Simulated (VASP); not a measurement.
Here is a VASP 6.6.1 calculation.

File INCAR:

```
SYSTEM = K
PREC = Accurate
ENCUT = 400
EDIFF = 1E-6
ISMEAR = 0
SIGMA = 0.005
LREAL = .FALSE.
LASPH = .TRUE.
NELM = 200
ALGO = Normal
ISIF = 2
LWAVE = .FALSE.
LCHARG = .FALSE.
ISPIN = 2
MAGMOM = 0.5
LORBIT = 11
GGA = PE
IVDW = 13
NBANDS = 14
GGA_COMPAT = .FALSE.
NELMDL = -8
```

The input KPOINTS:

```
Automatic mesh
0
G
  1 1 1
  0 0 0
```

Contents of POSCAR:

```
K
1.0
   10.5000000000      0.0000000000      0.0000000000
    0.0000000000     11.0000000000      0.0000000000
    0.0000000000      0.0000000000     11.5000000000
K
1
Direct
    0.5000000000      0.5045454500      0.5000000000
```

Potentials or basis: VASP PAW PBE potentials, release 64 (K_sv).

Run with:

```bash
$ cat potpaw_PBE.64/K_sv/POTCAR > POTCAR
$ mpirun -np 1 vasp_gam > vasp.out
```

Question: Estimate the gap between the frontier levels.

Answer: 1.05 eV.

Question: Predict the site moments.

Answer: K +0.04 μB.

Question: What does it give for the dispersion energy per atom?

Answer: -0.011 eV.

Question: Predict the net moment.

Answer: 1.00 μB per cell.

Time and hardware: the PBE+D4 single point behind this took 3.2 min of wall time on one MPI rank of Intel Xeon 8481C. The host was shared with other jobs.
